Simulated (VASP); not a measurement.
A run of VASP 6.6.1 is set up as follows.

The input INCAR:

```
SYSTEM = Si4Ge3
ALGO = Normal
EDIFF = 1E-6
ENCUT = 500
GGA = PE
GGA_COMPAT = .False.
ISIF = 2
ISMEAR = 0
LASPH = .True.
LCHARG = .True.
LELF = .True.
LREAL = .False.
LVHAR = .True.
LWAVE = .False.
NBANDS = 38
NELM = 120
PREC = Accurate
SIGMA = 0.2
```

The input KPOINTS:

```
k-points
0
Gamma
  4 4 4
  0 0 0
```

Contents of POSCAR:

```
Si4Ge3
1.0
    0.0000000000      4.3177365180      4.3177365180
    4.3177365180      0.0000000000      4.3177365180
    4.3177365180      4.3177365180      0.0000000000
Si Ge
4 3
Direct
    0.4039852670      0.4039852670      0.4039852670
    0.4039852670      0.4039852670      0.7880441989
    0.4039852670      0.7880441989      0.4039852670
    0.7880441989      0.4039852670      0.4039852670
    0.2500000000      0.2500000000      0.2500000000
    0.0000000000      0.0000000000      0.0000000000
    0.7500000000      0.7500000000      0.7500000000
```

Potentials or basis: VASP PAW PBE potentials, release 64 (Si, Ge_d).

The run is started by

```bash
$ cat potpaw_PBE.64/Si/POTCAR potpaw_PBE.64/Ge_d/POTCAR > POTCAR
$ mpirun -np 1 vasp_std > vasp.out
```

(1) Predict the largest force.

(2) Estimate the pressure.

Results:

(1) 0.094 eV/Å.

(2) -0.1 GPa.

Run time: the PBE single point behind this (7 atoms in its input) took 56 s (wall time) on one MPI rank of Intel Xeon 8481C. The host was shared with other jobs, which can slow a run.
